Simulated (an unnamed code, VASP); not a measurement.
## One calculation of Sb, two programs

```
Sb
1.0
     2.14702    1.23958    3.66455
    -2.14702    1.23958    3.66455
     0.00000   -2.47917    3.66455
Sb
2
Direct
  0.23553 0.23553 0.23553
  0.76447 0.76447 0.76447
```

Alike in both runs: task relaxation of cell and atoms; functional LDA; k mesh 9 × 9 × 9; occupations gaussian, width 0.01 eV; no spin polarisation.

|  | VASP | unnamed code |
| --- | --- | --- |
| version | VASP 6.6.1 | unnamed code |
| potentials or method | VASP PAW LDA potentials, release 64 (Sb) | scalar-relativistic, plane waves, PAW |
| plane-wave cutoff (eV) | 600 | 420 |
| valence electrons in the cell | 10 | 30 |

|  | VASP | unnamed code | unnamed code less VASP |
| --- | --- | --- | --- |
| gap on the k mesh at the Fermi level, each at its own relaxed structure (eV) | 0.04 | 0.06 | +0.023 |
| relaxed volume (Å³/atom) | 29.36 | 29.30 | -0.052 |
| relaxed length of the cell vector where the two differ most in proportion (Å) | 4.425 | 4.426 | +0.0014 |

The unnamed code warns that its potentials were made for another functional, while VASP's fit it. LDA's correlation is that of Perdew and Zunger in VASP and of Perdew and Wang (1992) in the unnamed code. VASP's potentials hold 10 valence electrons a cell and the unnamed code's 30, so a difference there can come from the potentials and not from the codes.

Neither program's run includes spin-orbit coupling.

How long it took:

|  | VASP | unnamed code |
| --- | --- | --- |
| wall time | not given | 8.7 s |
| run on | 1 core | 2 threads |
| processor | AMD EPYC 9R45 (Zen 5) | Intel Xeon at 2.3 GHz |
| launch command | `mpirun -np 1 vasp_std > vasp.out` | `dft run input.yaml --threads 2 --pin off --max-ram 6144MiB --backend cpu --events-out ev --progress --plain --runs-dir out` |

Each run was timed once on a shared host, so it is rough. The unnamed code's time covers its whole relaxation, of 4 steps. The unnamed code was a development build.
